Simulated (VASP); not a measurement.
# Lu3Pt2 (P6/mmm) in VASP: single point with PBE

Aim: the single point of Lu3Pt2 with PBE.

Program: VASP 6.6.1. These are calculated values, not measurements. Logs are shortened: lines on timing, memory, paths and dates and some standing lists are left out, and cuts for length are marked.

## 1. The cell of the first run

It takes space group P6/mmm (No. 191, hexagonal). The conventional cell has a = 7.413 Å, b = 7.413 Å, c = 3.657 Å, α = 90.00°, β = 90.00°, γ = 120.00°. Lu (site symmetry mmm) has 4 Pt at 2.81 Å and 6 Lu at 3.66 to 3.71 Å within 3.8 Å. Pt (site symmetry -6m2) has 6 Lu at 2.81 Å and 2 Pt at 3.66 Å within 3.7 Å.

The cell was generated, and may not be a known phase.

## 2. Single point, PBE

The input, INCAR:

```
  ALGO = Normal
  EDIFF = 1E-6
  ENCUT = 570
  GGA = PE
  GGA_COMPAT = False
  ISIF = 2
  ISMEAR = 0
  LASPH = True
  LCHARG = False
  LREAL = False
  LWAVE = False
  NBANDS = 64
  NELM = 120
  PREC = Accurate
  SIGMA = 0.1
```

The input, KPOINTS:

```
k-points
0
Gamma
  6 6 10
```

The input, POSCAR:

```
Lu3Pt2
1.0
    7.4129166543      0.0000000000      0.0000000000
   -3.7064583271      6.4197741387      0.0000000000
    0.0000000000      0.0000000000      3.6565572265
Lu Pt
3 2
Direct
    0.5000000000      0.0000000000      0.0000000000
    0.0000000000      0.5000000000      0.0000000000
    0.5000000000      0.5000000000      0.0000000000
    0.3333333333      0.6666666667      0.5000000000
    0.6666666667      0.3333333333      0.5000000000
```

Potentials or basis: VASP PAW PBE potentials, release 64 (Lu, Pt_sv_GW).

Command:

```sh
$ cat potpaw_PBE.64/Lu/POTCAR potpaw_PBE.64/Pt_sv_GW/POTCAR > POTCAR
$ mpirun -np 1 vasp_std > vasp.out
```

OUTCAR:

```text
EDIFF = 1E-6
   ENCUT = 570
   GGA = PE
   ISIF = 2
   ISMEAR = 0
   LASPH = True
   LREAL = False
   NELM = 120
   PREC = Accurate

 ion  position               nearest neighbor table
   1  0.500  0.000  0.000-   4 2.81   5 2.81   4 2.81   5 2.81   3 3.71   3 3.71   2 3.71   2 3.71

   2  0.000  0.500  0.000-   4 2.81   5 2.81   4 2.81   5 2.81   1 3.71   1 3.71   3 3.71   3 3.71

   3  0.500  0.500  0.000-   4 2.81   5 2.81   4 2.81   5 2.81   1 3.71   1 3.71   2 3.71   2 3.71

   4  0.333  0.667  0.500-   1 2.81   1 2.81   2 2.81   2 2.81   3 2.81   3 2.81
   5  0.667  0.333  0.500-   1 2.81   1 2.81   2 2.81   2 2.81   3 2.81   3 2.81

  LATTYP: Found a hexagonal cell.
 ALAT       =     7.4129166543
 C/A-ratio  =     0.4932683581

  Lattice vectors:

 A1 = (   7.4129166543,   0.0000000000,   0.0000000000)
 A2 = (  -3.7064583271,   6.4197741387,   0.0000000000)
 A3 = (   0.0000000000,   0.0000000000,   3.6565572265)

Analysis of symmetry for initial positions (statically):
=====================================================================
 Subroutine PRICEL returns:
 Original cell was already a primitive cell.

 Routine SETGRP: Setting up the symmetry group for a
 hexagonal supercell.

 Subroutine GETGRP returns: Found 24 space group operations
 (whereof 24 operations were pure point group operations)
 out of a pool of 24 trial point group operations.

The static configuration has the point symmetry D_6h.

Analysis of symmetry for dynamics (positions and initial velocities):
=====================================================================
 Subroutine PRICEL returns:
 Original cell was already a primitive cell.

 Routine SETGRP: Setting up the symmetry group for a
 hexagonal supercell.

 Subroutine GETGRP returns: Found 24 space group operations
 (whereof 24 operations were pure point group operations)
 out of a pool of 24 trial point group operations.

The dynamic configuration has the point symmetry D_6h.

 Subroutine INISYM returns: Found 24 space group operations
 (whereof 24 operations are pure point group operations),
 and found     1 'primitive' translations

----------------------------------------------------------------------------------------

                                     Primitive cell

  volume of cell :     174.0128

  direct lattice vectors                    reciprocal lattice vectors
     7.412916654  0.000000000  0.000000000     0.134899669  0.077884360  0.000000000
    -3.706458327  6.419774139  0.000000000     0.000000000  0.155768720  0.000000000
     0.000000000  0.000000000  3.656557226     0.000000000  0.000000000  0.273481293

  length of vectors
     7.412916654  7.412916654  3.656557226     0.155768720  0.155768720  0.273481293

  position of ions in fractional coordinates (direct lattice)
     0.500000000  0.000000000  0.000000000
     0.000000000  0.500000000  0.000000000
     0.500000000  0.500000000  0.000000000
     0.333333333  0.666666667  0.500000000
     0.666666667  0.333333333  0.500000000

  ion indices of the primitive-cell ions
   primitive index   ion index
                 1           1
                 2           2
                 3           3
                 4           4
                 5           5

----------------------------------------------------------------------------------------

 KPOINTS: k-points

Automatic generation of k-mesh.
 Grid dimensions read from file:
 generate k-points for:    6    6   10

 Generating k-lattice:

  Cartesian coordinates                     Fractional coordinates (reciprocal lattice)
     0.022483278  0.012980727  0.000000000     0.166666667  0.000000000  0.000000000
     0.000000000  0.025961453  0.000000000     0.000000000  0.166666667  0.000000000
     0.000000000  0.000000000  0.027348129     0.000000000  0.000000000  0.100000000

  Length of vectors
     0.025961453  0.025961453  0.027348129

  Shift w.r.t. Gamma in fractional coordinates (k-lattice)
     0.000000000  0.000000000  0.000000000

 Subroutine IBZKPT returns following result:
 ===========================================

 Found     42 irreducible k-points:

 Following reciprocal coordinates:
            Coordinates               Weight
  0.000000  0.000000  0.000000      1.000000
  0.166667 -0.000000  0.000000      6.000000
  0.333333  0.000000  0.000000      6.000000
  0.500000  0.000000  0.000000      3.000000
  0.166667  0.166667  0.000000      6.000000
  0.333333  0.166667  0.000000     12.000000
[... 16 lines left out ...]
  0.166667 -0.000000  0.300000     12.000000
  0.333333  0.000000  0.300000     12.000000
 [... further k-points ...]
   k-points           NKPTS =     42   k-points in BZ     NKDIM =     42   number of bands    NBANDS=     64
   number of dos      NEDOS =    301   number of ions     NIONS =      5
   total plane-waves  NPLWV = 100800
   dimension x,y,z NGX =    60 NGY =   60 NGZ =   28
   dimension x,y,z NGXF=   120 NGYF=  120 NGZF=   56
   ions per type =               3   2
   NGX,Y,Z   is equivalent  to a cutoff of  13.46, 13.46, 12.73 a.u.
   NGXF,Y,Z  is equivalent  to a cutoff of  26.91, 26.91, 25.46 a.u.
 SYSTEM =  unknown system
   PREC   = accura    normal or accurate (medium, high low for compatibility)
   ISTART =      0    job   : 0-new  1-cont  2-samecut
   ICHARG =      2    charge: 1-file 2-atom 10-const
   ISPIN  =      1    spin polarized calculation?
   LNONCOLLINEAR =      F non collinear calculations
   LSORBIT =      F    spin-orbit coupling
   LASPH  =      T    aspherical Exc in radial PAW
   ENCUT  =  570.0 eV  41.89 Ry    6.47 a.u.  14.43 14.43  7.12*2*pi/ulx,y,z
   NELM   =    120;   NELMIN=  2; NELMDL= -5     # of ELM steps
   EDIFF  = 0.1E-05   stopping-criterion for ELM
   LREAL  =      F    real-space projection
   EDIFFG = 0.1E-04   stopping-criterion for IOM
   NSW    =      0    number of steps for IOM
   IBRION =     -1    ionic relax: 0-MD 1-quasi-New 2-CG
   NFREE  =      0    steps in history (QN), initial steepest desc. (CG)
   ISIF   =      2    stress and relaxation
   ISYM   =      2    0-nonsym 1-usesym 2-fastsym
   POTIM  = 0.5000    time-step for ionic-motion
   TEBEG  =    0.0;   TEEND  =   0.0 temperature during run
   PSTRESS=    0.0 pullay stress
   NELECT =     111.0000    total number of electrons
   NUPDOWN=      -1.0000    fix difference up-down
   EMIN   =  10.00;   EMAX   =-10.00  energy-range for DOS
   EFERMI =   0.00;   METHOD = LEGACY
   ISMEAR =     0;   SIGMA  =   0.10  broadening in eV -4-tet -1-fermi 0-gaus
   EFERMI_NEDOS =   21; number of points for ismear=-14 and -15
   IALGO  =     38    algorithm
   IMIX   =      4    mixing-type and parameters
     AMIX     =   0.40;   BMIX     =  1.00
     AMIX_MAG =   1.60;   BMIX_MAG =  1.00
  volume/ion in A,a.u.               =      34.80       234.86
  Fermi-wavevector in a.u.,A,eV,Ry     =   1.409252  2.663101 27.021061  1.985992
  Thomas-Fermi vector in A             =   2.531327
   LORBIT       =      0    0 simple, 1 ext, 2 COOP (PROOUT), +10 PAW based schemes
   GGA     = PE    functional components
   LHFCALC =     F    Hartree Fock is set to
   AEXX    =    0.0000 exact exchange contribution
   IVDW    =     0    specifies the selected vdW correction
   LEPSILON=     F    determine dielectric tensor
   LRPA    =     F    only Hartree local field effects (RPA)
 non-spin polarized calculation
 Gauss-broadening in eV      SIGMA  =   0.10
  energy-cutoff  :      570.00
  volume of cell :      174.01
 maximum number of plane-waves:      5422
 NGX is ok and might be reduce to    60

 number of electron     110.9999965 magnetization

 Free energy of the ion-electron system (eV)
  ---------------------------------------------------
  ext. energy  EPLUGINS =         0.00000000
  ---------------------------------------------------
  free energy    TOTEN  =       -28.71400153 eV

  energy without entropy =      -28.67793067  energy(sigma->0) =      -28.69596610

 E-fermi :   1.9079     XC(G=0):  -8.9937

 val. band max:        1.9057133567   @ k =   0.0000   0.0000   0.2000
 cond. band min:       1.9153493275   @ k =   0.1667  -0.0000   0.3000
 fundamental gap:      0.0096359708
 Fermi energy:         1.9078818239

 k-point     1 :       0.0000    0.0000    0.0000
  band No.  band energies     occupation
      1     -96.6499      2.00000
      2     -96.6494      2.00000
      3     -54.7001      2.00000
      4     -54.6969      2.00000
      5     -54.6969      2.00000
      6     -50.8435      2.00000
[... 56 lines left out ...]
     63       5.0230      0.00000
     64       5.0230      0.00000

 k-point     2 :       0.1667   -0.0000    0.0000
  band No.  band energies     occupation
      1     -96.6498      2.00000
      2     -96.6496      2.00000
      3     -54.6999      2.00000
      4     -54.6971      2.00000
      5     -54.6969      2.00000
      6     -50.8436      2.00000
[... 56 lines left out ...]
     63       4.8919      0.00000
     64       5.0300      0.00000

 k-point     3 :       0.3333    0.0000    0.0000
  band No.  band energies     occupation
      1     -96.6498      2.00000
      2     -96.6497      2.00000
      3     -54.6994      2.00000
      4     -54.6976      2.00000
      5     -54.6969      2.00000
      6     -50.8436      2.00000
[... 1396 lines left out ...]
     63       4.8926      0.00000
     64       5.0880      0.00000

 k-point    24 :       0.3333    0.0000    0.3000
  band No.  band energies     occupation
      1     -96.6498      2.00000
      2     -96.6497      2.00000
      3     -54.6980      2.00000
      4     -54.6940      2.00000
      5     -54.6926      2.00000
      6     -50.8493      2.00000
[... 56 lines left out ...]
     63       4.7897      0.00000
     64       4.8217      0.00000

 [... further k-points ...]

------------------------ aborting loop because EDIFF is reached ----------------------------------------

  FORCE on cell =-STRESS in cart. coord.  units (eV):
  Direction    XX          YY          ZZ          XY          YZ          ZX
  --------------------------------------------------------------------------------------
  -------------------------------------------------------------------------------------
  Total       -0.1538331     -0.1538331     -0.0599670     -0.0000000     -0.0000000     -0.0000000
  in kB       -1.4163783     -1.4163783     -0.5521304     -0.0000000     -0.0000000     -0.0000000
  external PRESSURE =      -1.1282957 kB  Pullay stress =       0.0000000 kB

 VOLUME and BASIS-vectors are now :
 -----------------------------------------------------------------------------
  energy-cutoff  :      570.00
  volume of cell :      174.01
      direct lattice vectors                 reciprocal lattice vectors
     7.412916654  0.000000000  0.000000000     0.134899669  0.077884360  0.000000000
    -3.706458327  6.419774139  0.000000000     0.000000000  0.155768720  0.000000000
     0.000000000  0.000000000  3.656557226     0.000000000  0.000000000  0.273481293

 POSITION                                       TOTAL-FORCE (eV/Angst)
 -----------------------------------------------------------------------------------
      3.70646      0.00000      0.00000         0.000000      0.000000      0.000000
     -1.85323      3.20989      0.00000         0.000000      0.000000      0.000000
      1.85323      3.20989      0.00000         0.000000      0.000000      0.000000
     -0.00000      4.27985      1.82828        -0.000000     -0.000000      0.000000
      3.70646      2.13992      1.82828         0.000000      0.000000      0.000000
 -----------------------------------------------------------------------------------
    total drift:                                0.000000     -0.000000     -0.000000

  FREE ENERGIE OF THE ION-ELECTRON SYSTEM (eV)
  ---------------------------------------------------
  free  energy   TOTEN  =       -28.7140015280 eV

  energy  without entropy=      -28.6779306654  energy(sigma->0) =      -28.69596610
```

Wall time 14 min (1 thread of Intel Xeon Platinum 8259CL at 2.50GHz (Skylake/Cascade Lake), shared host); peak memory 0.59 GiB.

Results:

```yaml
Free_energy: -28.7140 eV
Pressure: -0.1 GPa
Band_gap_on_the_k_mesh: zero (an odd number of electrons rules out a gap without spin polarisation)
```

Stress tensor (GPa, compression positive):
```
-0.14  0.00  0.00
 0.00 -0.14  0.00
 0.00  0.00 -0.06
```

Levels at points of the mesh, in eV from the Fermi level:
```tsv
k point	band 54	band 55	band 56	band 57	band 58	band 59
(0.00, 0.00, 0.00)	-2.00	-2.00	-0.24	1.08	1.08	1.64
(0.50, 0.00, 0.00)	-1.96	-0.63	0.27	1.05	1.07	1.63
(0.00, 0.00, 0.50)	-1.70	-0.08	-0.08	0.70	1.02	1.50
(0.50, 0.00, 0.50)	-1.78	-0.63	0.00	0.43	0.74	1.29
```

Caveat: spin-orbit coupling is left out, which moves the levels of the heavy elements.
